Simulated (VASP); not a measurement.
# CO2 in VASP: further runs

Runs on CO2. Level: r2SCAN. Tasks: single point.

All numbers are computed with VASP 6.6.1; they aren't measurements. Logs are shortened: lines on timing, memory, paths and dates and some standing lists are left out, and cuts for length are marked.

## 1. The cell of the first run

The typed cell holds 6 atoms: a = 4.053 Å, b = 4.053 Å, c = 2.725 Å, α = 90.00°, β = 90.00°, γ = 90.00°.

## 2. Single point, r2SCAN

File POSCAR:

```
CO2
1.0
    4.0528322264      0.0000000000      0.0000000000
    0.0000000000      4.0530361655      0.0000000000
    0.0000000000      0.0000000000      2.7253023996
C O
2 4
Direct
    0.5000000000      0.5000000000      0.5000000000
    0.0000000000      0.0000000000      0.0000000000
    0.3058623572      0.3059582262      0.0000000000
    0.8058623572      0.1940417738      0.5000000000
    0.1941376428      0.8059582262      0.5000000000
    0.6941376428      0.6940417738      0.0000000000
```

File INCAR.step1:

```
SYSTEM = CO2
ALGO = Normal
EDIFF = 1E-5
ENCUT = 660
GGA = PE
GGA_COMPAT = .False.
ISMEAR = 0
LASPH = .True.
LCHARG = .False.
LREAL = .False.
LWAVE = .True.
NBANDS = 25
NELM = 120
PREC = Accurate
SIGMA = 0.1
```

File INCAR.step2:

```
SYSTEM = CO2
ALGO = Normal
EDIFF = 1E-6
ENCUT = 660
GGA_COMPAT = .False.
ISIF = 2
ISMEAR = 0
ISTART = 1
LASPH = .True.
LCHARG = .False.
LMIXTAU = .True.
LREAL = .False.
LWAVE = .False.
METAGGA = R2SCAN
NBANDS = 25
NELM = 120
PREC = Accurate
SIGMA = 0.1
```

File KPOINTS:

```
k-points
0
Gamma
  4 4 6
  0 0 0
```

Potentials or basis: VASP PAW PBE potentials, release 64 (C, O).

The run is started by

```console
$ cat potpaw_PBE.64/C/POTCAR potpaw_PBE.64/O/POTCAR > POTCAR
$ cp INCAR.step1 INCAR
$ mpirun -np 1 vasp_std > vasp.out
$ cp INCAR.step2 INCAR
$ mpirun -np 1 vasp_std > vasp.out
```

OUTCAR:

```text
SYSTEM = CO2
   EDIFF = 1E-6
   ENCUT = 660
   ISIF = 2
   ISMEAR = 0
   ISTART = 1
   LASPH = .True.
   LREAL = .False.
   METAGGA = R2SCAN
   NELM = 120
   PREC = Accurate

 ion  position               nearest neighbor table
   1  0.500  0.500  0.500-   4 1.75   5 1.75   3 1.76   6 1.76   3 1.76   6 1.76
   2  0.000  0.000  0.000-   3 1.75   6 1.75   5 1.76   4 1.76   4 1.76   5 1.76
   3  0.306  0.306  0.000-   2 1.75   1 1.76   1 1.76
   4  0.806  0.194  0.500-   1 1.75   2 1.76   2 1.76
   5  0.194  0.806  0.500-   1 1.75   2 1.76   2 1.76
   6  0.694  0.694  0.000-   2 1.75   1 1.76   1 1.76

  LATTYP: Found a simple orthorhombic cell.
 ALAT       =     2.7253023996
 B/A-ratio  =     1.4871128529
 C/A-ratio  =     1.4871876846

  Lattice vectors:

 A1 = (   0.0000000000,   0.0000000000,   2.7253023996)
 A2 = (   4.0528322264,   0.0000000000,   0.0000000000)
 A3 = (   0.0000000000,   4.0530361655,   0.0000000000)

Analysis of symmetry for initial positions (statically):
=====================================================================
 Subroutine PRICEL returns:
 Original cell was already a primitive cell.

 Routine SETGRP: Setting up the symmetry group for a
 simple orthorhombic supercell.

 Subroutine GETGRP returns: Found  8 space group operations
 (whereof  4 operations were pure point group operations)
 out of a pool of  8 trial point group operations.

The static configuration has the point symmetry C_2h.
 The point group associated with its full space group is D_2h.

Analysis of symmetry for dynamics (positions and initial velocities):
=====================================================================
 Subroutine PRICEL returns:
 Original cell was already a primitive cell.

 Routine SETGRP: Setting up the symmetry group for a
 simple orthorhombic supercell.

 Subroutine GETGRP returns: Found  8 space group operations
 (whereof  4 operations were pure point group operations)
 out of a pool of  8 trial point group operations.

The dynamic configuration has the point symmetry C_2h.
 The point group associated with its full space group is D_2h.

 Subroutine INISYM returns: Found  8 space group operations
 (whereof  4 operations are pure point group operations),
 and found     1 'primitive' translations

----------------------------------------------------------------------------------------

[... 96 lines left out ...]
   LSORBIT =      F    spin-orbit coupling
   LASPH  =      T    aspherical Exc in radial PAW
   ENCUT  =  660.0 eV  48.51 Ry    6.96 a.u.   8.49  8.49  5.71*2*pi/ulx,y,z
   NELM   =    120;   NELMIN=  2; NELMDL=  0     # of ELM steps
   EDIFF  = 0.1E-05   stopping-criterion for ELM
   LREAL  =      F    real-space projection
   EDIFFG = 0.1E-04   stopping-criterion for IOM
   NSW    =      0    number of steps for IOM
   IBRION =     -1    ionic relax: 0-MD 1-quasi-New 2-CG
   NFREE  =      0    steps in history (QN), initial steepest desc. (CG)
   ISIF   =      2    stress and relaxation
   ISYM   =      2    0-nonsym 1-usesym 2-fastsym
   POTIM  = 0.5000    time-step for ionic-motion
   TEBEG  =    0.0;   TEEND  =   0.0 temperature during run
   PSTRESS=    0.0 pullay stress
   NELECT =      32.0000    total number of electrons
   NUPDOWN=      -1.0000    fix difference up-down
   EMIN   =  10.00;   EMAX   =-10.00  energy-range for DOS
   EFERMI =   0.00;   METHOD = LEGACY
   ISMEAR =     0;   SIGMA  =   0.10  broadening in eV -4-tet -1-fermi 0-gaus
   EFERMI_NEDOS =   21; number of points for ismear=-14 and -15
   IALGO  =     38    algorithm
   IMIX   =      4    mixing-type and parameters
     AMIX     =   0.40;   BMIX     =  1.00
     AMIX_MAG =   1.60;   BMIX_MAG =  1.00
  volume/ion in A,a.u.               =       7.46        50.35
  Fermi-wavevector in a.u.,A,eV,Ry     =   1.463772  2.766129 29.152246  2.142630
  Thomas-Fermi vector in A             =   2.579828
   LORBIT       =      0    0 simple, 1 ext, 2 COOP (PROOUT), +10 PAW based schemes
   METAGGA = R2SCAN    functional components
   LHFCALC =     F    Hartree Fock is set to
   AEXX    =    0.0000 exact exchange contribution
   IVDW    =     0    specifies the selected vdW correction
   LEPSILON=     F    determine dielectric tensor
   LRPA    =     F    only Hartree local field effects (RPA)
 non-spin polarized calculation
 Gauss-broadening in eV      SIGMA  =   0.10
  energy-cutoff  :      660.00
  volume of cell :       44.77
 maximum number of plane-waves:      1743
 NGX is ok and might be reduce to    36
   NGX = 17   NGY = 17   NGZ = 11

 number of electron      31.9999989 magnetization

 Free energy of the ion-electron system (eV)
  ---------------------------------------------------
  ext. energy  EPLUGINS =         0.00000000
  ---------------------------------------------------
  free energy    TOTEN  =       -37.19714729 eV

  energy without entropy =      -37.19600172  energy(sigma->0) =      -37.19657451

 E-fermi :   3.9434     XC(G=0): -12.8791

 val. band max:        3.8537045223   @ k =   0.0000   0.0000   0.1667
 cond. band min:       4.0580140776   @ k =   0.2500   0.0000   0.0000
 fundamental gap:      0.2043095553
 Fermi energy:         3.9434231427

 k-point     1 :       0.0000    0.0000    0.0000
  band No.  band energies     occupation
      1     -19.5494      2.00000
      2     -15.3663      2.00000
      3     -15.3660      2.00000
      4     -15.0048      2.00000
      5      -9.0302      2.00000
      6      -2.8903      2.00000
[... 661 lines left out ...]
     24      12.8154      0.00000
     25      20.6926      0.00000

 [... further k-points ...]
[... 5 lines left out ...]
  --------------------------------------------------------------------------------------
  -------------------------------------------------------------------------------------
  Total       -8.4975637     -8.4942792    -19.2868192      0.0000000      0.0000000      0.0000000
  in kB     -304.1243589   -304.0068094   -690.2674401      0.0000000      0.0000000      0.0000000
  external PRESSURE =    -432.7995361 kB  Pullay stress =       0.0000000 kB

 VOLUME and BASIS-vectors are now :
 -----------------------------------------------------------------------------
  energy-cutoff  :      660.00
  volume of cell :       44.77
      direct lattice vectors                 reciprocal lattice vectors
     4.052832226  0.000000000  0.000000000     0.246741031  0.000000000  0.000000000
     0.000000000  4.053036166  0.000000000     0.000000000  0.246728615  0.000000000
     0.000000000  0.000000000  2.725302400     0.000000000  0.000000000  0.366931758

 POSITION                                       TOTAL-FORCE (eV/Angst)
 -----------------------------------------------------------------------------------
      2.02642      2.02652      1.36265        -0.000000      0.000000      0.000000
      0.00000      0.00000      0.00000        -0.000000      0.000000      0.000000
      1.23961      1.24006      0.00000         0.443283      0.442855     -0.000000
      3.26602      0.78646      1.36265         0.443283     -0.442855     -0.000000
      0.78681      3.26658      1.36265        -0.443283      0.442855      0.000000
      2.81322      2.81298      0.00000        -0.443283     -0.442855      0.000000
 -----------------------------------------------------------------------------------
    total drift:                                0.000000      0.000000      0.000000

  FREE ENERGIE OF THE ION-ELECTRON SYSTEM (eV)
  ---------------------------------------------------
  free  energy   TOTEN  =       -37.1971472890 eV

  energy  without entropy=      -37.1960017239  energy(sigma->0) =      -37.19657451
```

It took 3.2 min on 1 thread of Intel Xeon 8259CL, shared host; peak memory 0.19 GiB.

What came out:

| Item | Value |
| --- | --- |
| Free energy | -37.1971 eV |
| Pressure | -43.3 GPa |
| Largest force | 0.627 eV/Å |
| Band gap on the k mesh | 0.20 eV (least direct gap 0.42 eV) |

Forces on the atoms (eV/Å):
```
C    0.000  0.000  0.000
C    0.000  0.000  0.000
O    0.443  0.443  0.000
O    0.443 -0.443  0.000
O   -0.443  0.443  0.000
O   -0.443 -0.443  0.000
```

Levels at points of the mesh, in eV from the valence-band top:
| k point | band 14 | band 15 | band 16 | band 17 | band 18 | band 19 |
| --- | --- | --- | --- | --- | --- | --- |
| (0.00, 0.00, 0.00) | -1.87 | -0.37 | -0.37 | 0.35 | 3.27 | 3.27 |
| (0.50, 0.00, 0.00) | -1.58 | -0.35 | -0.35 | 1.60 | 1.60 | 4.60 |
| (0.00, 0.50, 0.00) | -1.58 | -0.35 | -0.35 | 1.60 | 1.60 | 4.61 |
| (0.50, 0.50, 0.00) | -2.02 | -1.36 | -1.36 | 2.07 | 2.07 | 4.57 |
| (0.00, 0.00, 0.50) | -2.43 | -1.98 | -1.98 | 3.14 | 3.14 | 7.38 |
| (0.50, 0.00, 0.50) | -1.21 | -0.88 | -0.88 | 3.90 | 3.90 | 3.92 |
| (0.00, 0.50, 0.50) | -1.21 | -0.88 | -0.88 | 3.90 | 3.90 | 3.91 |
| (0.50, 0.50, 0.50) | -1.39 | -0.96 | -0.96 | 2.04 | 2.04 | 7.23 |

Caveat: the cell stands under tension; the PAW data sets were made with another functional, which shifts forces and pressure a little. A k mesh can miss the band edges.

(Continued in part 2 of 2.)
